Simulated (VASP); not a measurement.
# Pd (Imm2) in VASP: single point with LDA

Aim: the single point of Pd with LDA.

Everything below comes from runs of VASP 6.6.1. Logs are shortened: lines on timing, memory, paths and dates and some standing lists are left out, and cuts for length are marked.

## 1. The cell of the first run

Symmetry: Imm2, No. 44, orthorhombic system. The conventional cell has a = 5.506 Å, b = 7.786 Å, c = 5.506 Å, α = 90.00°, β = 90.00°, γ = 90.00°. Pd (site symmetry mm2) has 10 Pd at 2.55 to 3.01 Å within 3.4 Å. Pd (site symmetry 1) has 10 Pd at 2.55 to 3.01 Å within 3.4 Å. Pd (site symmetry mm2) has 12 Pd at 2.75 to 3.58 Å within 3.6 Å. Within 3.6 Å of Pd (site symmetry mm2) lie 12 Pd at 2.75 to 2.79 Å.

## 2. Single point, LDA

File INCAR:

```
PREC = Accurate ; ENCUT = 400
EDIFF = 1E-6 ; ISMEAR = 0
SIGMA = 0.1 ; LREAL = F
LASPH = T ; NELM = 120
ALGO = Normal ; ISIF = 2
LWAVE = F ; LCHARG = T
GGA = CA ; LELF = T
LVHAR = T ; NBANDS = 44
GGA_COMPAT = F
```

File KPOINTS:

```
regular mesh
0
Gamma
  3 3 3
```

File POSCAR:

```
Pd
1.0
    0.0000000000      3.8930000000      3.8930000000
    3.8930000000      0.0000000000      3.8930000000
    3.8930000000      3.8930000000      0.0000000000
Pd
7
Direct
    0.0000000000      0.0000000000      0.4166665810
    0.0000000000      0.5000000000      0.0000000000
    0.0000000000      0.5000000000      0.5000000000
    0.5000000000      0.0000000000      0.0000000000
    0.5000000000      0.0000000000      0.5000000000
    0.5000000000      0.5000000000      0.0000000000
    0.5000000000      0.5000000000      0.5000000000
```

Potentials or basis: VASP PAW LDA potentials, release 64 (Pd).

The run is started by

```sh
> cat potpaw_LDA.64/Pd/POTCAR > POTCAR
> mpirun -np 1 vasp_std > vasp.out
```

OUTCAR:

```text
PREC = Accurate
   ENCUT = 400
   EDIFF = 1E-6
   ISMEAR = 0
   LREAL = F
   LASPH = T
   NELM = 120
   ISIF = 2
   GGA = CA

 ion  position               nearest neighbor table
   1  0.000  0.000  0.417-   2 2.55   4 2.55   3 2.55   5 2.55   7 2.79   7 2.79   5 3.01   4 3.01
                             2 3.01   3 3.01
   2  0.000  0.500  0.000-   1 2.55   6 2.75   3 2.75   7 2.75   3 2.75   4 2.75   4 2.75   6 2.75
                             7 2.75   1 3.01
   3  0.000  0.500  0.500-   1 2.55   2 2.75   7 2.75   2 2.75   6 2.75   5 2.75   5 2.75   6 2.75
                             7 2.75   1 3.01
   4  0.500  0.000  0.000-   1 2.55   6 2.75   5 2.75   7 2.75   2 2.75   6 2.75   7 2.75   5 2.75
                             2 2.75   1 3.01
   5  0.500  0.000  0.500-   1 2.55   4 2.75   7 2.75   4 2.75   6 2.75   3 2.75   6 2.75   7 2.75
                             3 2.75   1 3.01
   6  0.500  0.500  0.000-   2 2.75   4 2.75   7 2.75   3 2.75   5 2.75   7 2.75   4 2.75   5 2.75
                             2 2.75   3 2.75
   7  0.500  0.500  0.500-   3 2.75   5 2.75   6 2.75   2 2.75   4 2.75   6 2.75   4 2.75   5 2.75
                             2 2.75   3 2.75   1 2.79   1 2.79

  LATTYP: Found a face centered cubic cell.
 ALAT       =     7.7860000000

  Lattice vectors:

 A1 = (   0.0000000000,   3.8930000000,   3.8930000000)
 A2 = (   3.8930000000,   0.0000000000,   3.8930000000)
 A3 = (   3.8930000000,   3.8930000000,   0.0000000000)

Analysis of symmetry for initial positions (statically):
=====================================================================
 Subroutine PRICEL returns:
 Original cell was already a primitive cell.

 Routine SETGRP: Setting up the symmetry group for a
 face centered cubic supercell.

 Subroutine GETGRP returns: Found  4 space group operations
 (whereof  4 operations were pure point group operations)
 out of a pool of 48 trial point group operations.

The static configuration has the point symmetry C_2v.

Analysis of symmetry for dynamics (positions and initial velocities):
=====================================================================
 Subroutine PRICEL returns:
 Original cell was already a primitive cell.

 Routine SETGRP: Setting up the symmetry group for a
 face centered cubic supercell.

 Subroutine GETGRP returns: Found  4 space group operations
 (whereof  4 operations were pure point group operations)
 out of a pool of 48 trial point group operations.

The dynamic configuration has the point symmetry C_2v.

 Subroutine INISYM returns: Found  4 space group operations
 (whereof  4 operations are pure point group operations),
 and found     1 'primitive' translations

----------------------------------------------------------------------------------------

                                     Primitive cell

  volume of cell :     118.0003

  direct lattice vectors                    reciprocal lattice vectors
     0.000000000  3.893000000  3.893000000    -0.128435654  0.128435654  0.128435654
     3.893000000  0.000000000  3.893000000     0.128435654 -0.128435654  0.128435654
     3.893000000  3.893000000  0.000000000     0.128435654  0.128435654 -0.128435654

  length of vectors
     5.505533398  5.505533398  5.505533398     0.222457078  0.222457078  0.222457078

  position of ions in fractional coordinates (direct lattice)
     0.000000000  0.000000000  0.416666581
     0.000000000  0.500000000  0.000000000
     0.000000000  0.500000000  0.500000000
     0.500000000  0.000000000  0.000000000
     0.500000000  0.000000000  0.500000000
     0.500000000  0.500000000  0.000000000
     0.500000000  0.500000000  0.500000000

  ion indices of the primitive-cell ions
   primitive index   ion index
                 1           1
                 2           2
                 3           3
                 4           4
                 5           5
                 6           6
                 7           7

----------------------------------------------------------------------------------------

 KPOINTS: regular mesh

Automatic generation of k-mesh.
 Grid dimensions read from file:
 generate k-points for:    3    3    3

 Generating k-lattice:

  Cartesian coordinates                     Fractional coordinates (reciprocal lattice)
    -0.042811885  0.042811885  0.042811885     0.333333333  0.000000000  0.000000000
     0.042811885 -0.042811885  0.042811885     0.000000000  0.333333333  0.000000000
     0.042811885  0.042811885 -0.042811885     0.000000000  0.000000000  0.333333333

  Length of vectors
     0.074152359  0.074152359  0.074152359

  Shift w.r.t. Gamma in fractional coordinates (k-lattice)
     0.000000000  0.000000000  0.000000000

 Subroutine IBZKPT returns following result:
 ===========================================

 Found      8 irreducible k-points:

 Following reciprocal coordinates:
            Coordinates               Weight
  0.000000  0.000000  0.000000      1.000000
  0.333333  0.000000  0.000000      4.000000
  0.000000  0.000000  0.333333      4.000000
  0.333333  0.333333  0.000000      2.000000
  0.000000  0.333333  0.333333      4.000000
 -0.333333  0.333333  0.000000      2.000000
  0.000000 -0.333333  0.333333      8.000000
  0.333333  0.333333 -0.333333      2.000000
   k-points           NKPTS =      8   k-points in BZ     NKDIM =      8   number of bands    NBANDS=     44
   number of dos      NEDOS =    301   number of ions     NIONS =      7
   total plane-waves  NPLWV =  46656
   dimension x,y,z NGX =    36 NGY =   36 NGZ =   36
   dimension x,y,z NGXF=    72 NGYF=   72 NGZF=   72
   ions per type =               7
   NGX,Y,Z   is equivalent  to a cutoff of  10.87, 10.87, 10.87 a.u.
   NGXF,Y,Z  is equivalent  to a cutoff of  21.74, 21.74, 21.74 a.u.
 SYSTEM =  unknown system
   PREC   = accura    normal or accurate (medium, high low for compatibility)
   ISTART =      0    job   : 0-new  1-cont  2-samecut
   ICHARG =      2    charge: 1-file 2-atom 10-const
   ISPIN  =      1    spin polarized calculation?
   LNONCOLLINEAR =      F non collinear calculations
   LSORBIT =      F    spin-orbit coupling
   LASPH  =      T    aspherical Exc in radial PAW
   ENCUT  =  400.0 eV  29.40 Ry    5.42 a.u.   8.98  8.98  8.98*2*pi/ulx,y,z
   NELM   =    120;   NELMIN=  2; NELMDL= -5     # of ELM steps
   EDIFF  = 0.1E-05   stopping-criterion for ELM
   LREAL  =      F    real-space projection
   EDIFFG = 0.1E-04   stopping-criterion for IOM
   NSW    =      0    number of steps for IOM
   IBRION =     -1    ionic relax: 0-MD 1-quasi-New 2-CG
   NFREE  =      0    steps in history (QN), initial steepest desc. (CG)
   ISIF   =      2    stress and relaxation
   ISYM   =      2    0-nonsym 1-usesym 2-fastsym
   POTIM  = 0.5000    time-step for ionic-motion
   TEBEG  =    0.0;   TEEND  =   0.0 temperature during run
   PSTRESS=    0.0 pullay stress
   NELECT =      70.0000    total number of electrons
   NUPDOWN=      -1.0000    fix difference up-down
   EMIN   =  10.00;   EMAX   =-10.00  energy-range for DOS
   EFERMI =   0.00;   METHOD = LEGACY
   ISMEAR =     0;   SIGMA  =   0.10  broadening in eV -4-tet -1-fermi 0-gaus
   EFERMI_NEDOS =   21; number of points for ismear=-14 and -15
   IALGO  =     38    algorithm
   IMIX   =      4    mixing-type and parameters
     AMIX     =   0.40;   BMIX     =  1.00
     AMIX_MAG =   1.60;   BMIX_MAG =  1.00
  volume/ion in A,a.u.               =      16.86       113.76
  Fermi-wavevector in a.u.,A,eV,Ry     =   1.375561  2.599433 25.744500  1.892167
  Thomas-Fermi vector in A             =   2.500885
   LORBIT       =      0    0 simple, 1 ext, 2 COOP (PROOUT), +10 PAW based schemes
   GGA     = CA    functional components
   LHFCALC =     F    Hartree Fock is set to
   AEXX    =    0.0000 exact exchange contribution
   IVDW    =     0    specifies the selected vdW correction
   LEPSILON=     F    determine dielectric tensor
   LRPA    =     F    only Hartree local field effects (RPA)
 non-spin polarized calculation
 Gauss-broadening in eV      SIGMA  =   0.10
  energy-cutoff  :      400.00
  volume of cell :      118.00
 maximum number of plane-waves:      2139
   NGX = 17   NGY = 17   NGZ = 17

 number of electron      69.9999975 magnetization

 Free energy of the ion-electron system (eV)
  ---------------------------------------------------
  ext. energy  EPLUGINS =         0.00000000
  ---------------------------------------------------
  free energy    TOTEN  =       -43.36679823 eV

  energy without entropy =      -43.31497291  energy(sigma->0) =      -43.34088557

 E-fermi :   7.5514     XC(G=0): -12.5786

 val. band max:        7.5468939700   @ k =   0.0000   0.0000   0.0000
 cond. band min:       7.5701213768   @ k =   0.3333   0.3333  -0.3333
 fundamental gap:      0.0232274067
 Fermi energy:         7.5513806613

 k-point     1 :       0.0000    0.0000    0.0000
  band No.  band energies     occupation
      1       0.9536      2.00000
      2       2.2096      2.00000
      3       2.3521      2.00000
      4       2.4238      2.00000
      5       2.4257      2.00000
      6       2.8259      2.00000
[... 36 lines left out ...]
     43      12.1018      0.00000
     44      14.3307      0.00000

 k-point     2 :       0.3333    0.0000    0.0000
  band No.  band energies     occupation
      1       1.7912      2.00000
      2       2.5853      2.00000
      3       2.7496      2.00000
      4       2.8071      2.00000
      5       2.8701      2.00000
      6       3.2941      2.00000
[... 36 lines left out ...]
     43      12.3694      0.00000
     44      15.2358      0.00000

 k-point     3 :       0.0000    0.0000    0.3333
  band No.  band energies     occupation
      1       1.8027      2.00000
      2       2.5735      2.00000
      3       2.7959      2.00000
      4       2.8508      2.00000
      5       2.8831      2.00000
      6       3.3650      2.00000
[... 224 lines left out ...]
     43      14.5280      0.00000
     44      15.0262      0.00000

 k-point     8 :       0.3333    0.3333   -0.3333
  band No.  band energies     occupation
      1       2.8540      2.00000
      2       3.0365      2.00000
      3       3.1367      2.00000
      4       3.5117      2.00000
      5       3.5504      2.00000
      6       3.6159      2.00000
[... 36 lines left out ...]
     43      14.5525      0.00000
     44      15.0014      0.00000

------------------------ aborting loop because EDIFF is reached ----------------------------------------

  FORCE on cell =-STRESS in cart. coord.  units (eV):
  Direction    XX          YY          ZZ          XY          YZ          ZX
  --------------------------------------------------------------------------------------
  -------------------------------------------------------------------------------------
  Total      -10.3938518    -10.3938518     -8.2987365     -0.7881906      0.0000000      0.0000000
  in kB     -141.1249808   -141.1249808   -112.6780572    -10.7018449      0.0000000      0.0000000
  external PRESSURE =    -131.6426730 kB  Pullay stress =       0.0000000 kB

 VOLUME and BASIS-vectors are now :
 -----------------------------------------------------------------------------
  energy-cutoff  :      400.00
  volume of cell :      118.00
      direct lattice vectors                 reciprocal lattice vectors
     0.000000000  3.893000000  3.893000000    -0.128435654  0.128435654  0.128435654
     3.893000000  0.000000000  3.893000000     0.128435654 -0.128435654  0.128435654
     3.893000000  3.893000000  0.000000000     0.128435654  0.128435654 -0.128435654

 POSITION                                       TOTAL-FORCE (eV/Angst)
 -----------------------------------------------------------------------------------
      1.62208      1.62208      0.00000         1.032998      1.032998      0.000000
      1.94650      0.00000      1.94650         0.040464     -0.524604      0.513441
      3.89300      1.94650      1.94650        -0.524604      0.040464     -0.513441
      0.00000      1.94650      1.94650        -0.524604      0.040464      0.513441
      1.94650      3.89300      1.94650         0.040464     -0.524604     -0.513441
      1.94650      1.94650      3.89300        -0.091385     -0.091385      0.000000
      3.89300      3.89300      3.89300         0.026666      0.026666     -0.000000
 -----------------------------------------------------------------------------------
    total drift:                                0.000516      0.000516     -0.000001

  FREE ENERGIE OF THE ION-ELECTRON SYSTEM (eV)
  ---------------------------------------------------
  free  energy   TOTEN  =       -43.3667982302 eV

  energy  without entropy=      -43.3149729057  energy(sigma->0) =      -43.34088557
```

Wall time 39 s (1 thread of Intel Xeon (Emerald Rapids), shared host); peak memory 0.17 GiB.

Results:

```
Free energy            : -43.3668 eV
Pressure               : -13.2 GPa
Largest force          : 1.461 eV/Å
Band gap on the k mesh : zero (bands 35 and 36 overlap by 0.68 eV)
```

Forces in eV/Å, atoms in the order of the input:
```
Pd   1.033  1.033  0.000
Pd   0.040 -0.525  0.513
Pd  -0.525  0.040 -0.513
Pd  -0.525  0.040  0.513
Pd   0.040 -0.525 -0.513
Pd  -0.091 -0.091  0.000
Pd   0.027  0.027  0.000
```

Caveat: the k points lie up to 0.47 Å⁻¹ apart, too coarse for converged energies and pressures of a metal; forces of over 1 eV/Å act on the atoms, so gaps and moduli don't describe the material at rest.

The gap in the log of VASP goes by the Fermi energy; the results here count the filled bands.